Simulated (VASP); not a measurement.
The system is VCo.

```
V Co
1.0
     2.89043    0.00000    0.00000
     0.00000    2.89043    0.00000
     0.00000    0.00000    2.89043
V Co
1 1
Direct
  0.00000 0.00000 0.00000
  0.50000 0.50000 0.50000
```

Base run:

| Quantity | Value |
| --- | --- |
| Program | VASP 6.6.1 |
| Functional | BLYP |
| Potentials or basis | VASP PAW PBE potentials, release 64 (V_sv, Co) |
| Cutoff | 600 eV |
| k mesh | 10 × 10 × 10 |
| Occupations | fermi-dirac, width 0.1 eV |
| Spin | collinear spin, ferromagnetic start |
| Starting moments | [2.0, 3.2] μB |

Its results: pressure 8.8 GPa; net moment 1.85 μB per cell; site moments V +0.67; Co +1.15 μB.

The run is repeated on the same cell with these changes: functional from BLYP to PBEsol. What comes out?

Pressure -7.4 GPa; net moment 1.82 μB per cell; site moments V +0.61; Co +1.18 μB.

PBEsol binds more tightly than BLYP, so the same cell stands under less pressure.

Caveats: the PAW data sets were made with another functional, which shifts forces and pressure a little; the cell stands under pressure (at least some runs); the cell stands under tension (at least some runs).

Wall-clock times with 2 atoms in the input: PBEsol single point, 44 s; BLYP single point, 51 s. They ran on one MPI rank of Intel Xeon Platinum 8259CL (Skylake/Cascade Lake). Launch command: `mpirun -np 1 vasp_std > vasp.out`. The times give a sense of scale, and aren't a controlled comparison. The hosts were shared with other jobs, which can slow a run.
